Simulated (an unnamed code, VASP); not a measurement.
# Two plane-wave programs on F

```
F
1.0
    12.00000    0.00000    0.00000
     0.00000   12.30000    0.00000
     0.00000    0.00000   12.60000
F
2
Direct
  0.50000 0.50000 0.44325
  0.50000 0.50000 0.55675
```

Alike in both runs: functional BLYP; k mesh 1 × 1 × 1; occupations fermi-dirac, width 0.01 eV; no spin polarisation.

The unnamed code relaxed the structure, and its values are those at the end. VASP's run is a single point on that final structure, the one shown.

|  | VASP | unnamed code |
| --- | --- | --- |
| version | VASP 6.6.1 | unnamed code |
| potentials or method | VASP PAW PBE potentials, release 64 (F) | plane waves (420 eV) with PAW, scalar-relativistic |
| plane-wave cutoff (eV) | 520 | 420 |
| valence electrons in the cell | 14 | 14 |

The unnamed code gave:

* rms of the force components (eV/Å): 0.003

Task: What did VASP give for the same quantities?

Result: rms of the force components (eV/Å): 0.254.

VASP's potentials were made for PBE, not for BLYP. One of these differences is far larger than is usual between the two programs; its cause wasn't traced. With one functional, cell and mesh, what is left measures potentials, basis and numerics.
